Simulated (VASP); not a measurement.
Write the native input for VASP 6.6.1 that does the following.

* Task: single point
* Functional: PBE
* Potentials or basis: VASP PAW PBE potentials, release 64 (Si, O)
* Cutoff: 600 eV
* k mesh: 6 × 6 × 4
* Occupations: gaussian, width 0.05 eV
* Spin: no spin polarisation
* Dipole correction: no
* Further INCAR settings: ALGO = Normal; EDIFF = 1e-06; NBANDS = 34

The structure of SiO2 lies in POSCAR:

```
SiO2
1.0
    4.3460005733     -2.5090481314      0.0000954072
    4.3460005733      2.5090481314      0.0000954072
    0.0001211699      0.0000000000      5.5073457183
Si O
3 6
Direct
    0.4761249675      0.0001220523      0.1666680727
    0.5236816297      0.4763183703      0.5000000000
    0.9998779477      0.5238750325      0.8333319273
    0.3535024018      0.5369881406      0.6574050537
    0.9391014537      0.3658021505      0.5791083048
    0.6828544821      0.1095551789      0.3240660516
    0.2553218301      0.2077564167     -0.0092021646
    0.5116684920      0.6951542308      0.2457693027
    0.8409002159      0.7933348025      0.9123765210
```

This cell differs from its parent crystal: all O atoms moved -0.500 Å, as atom 4 towards its neighbour atom 9 (O) at 2.633 Å.

These files were run (other wordings do the same):

INCAR

```
  ALGO = Normal
  EDIFF = 1E-6
  ENCUT = 600
  GGA = PE
  GGA_COMPAT = F
  ISIF = 2
  ISMEAR = 0
  LASPH = T
  LCHARG = T
  LELF = T
  LREAL = F
  LVHAR = T
  LWAVE = F
  NBANDS = 34
  NELM = 120
  PREC = Accurate
  SIGMA = 0.05
```

KPOINTS

```
k-points
0
Gamma
  6 6 4
```

Potentials or basis: VASP PAW PBE potentials, release 64 (Si, O).

Launch:

```bash
$ cat potpaw_PBE.64/Si/POTCAR potpaw_PBE.64/O/POTCAR > POTCAR
$ mpirun -np 1 vasp_std > vasp.out
```

It gave:

```json
{
  "Pressure": "44.1 GPa",
  "Largest force": "63.203 eV/Å",
  "Band gap on the k mesh": "4.28 eV (least direct gap 4.47 eV)"
}
```

Caveat: the cell differs from its parent crystal (all O atoms moved -0.500 Å, as atom 4 towards its neighbour atom 9 (O) at 2.633 Å); atoms lie so close that the PAW spheres overlap strongly, which falsifies energies and pressures; the stress differs along the axes, from 18 to 61 GPa; forces of over 1 eV/Å act on the atoms, so gaps and moduli don't describe the material at rest.

Run time: 8.1 min on 1 thread of Oxide Virtual Turin-like Processor, with other jobs on the host, peak memory 0.4 GiB.
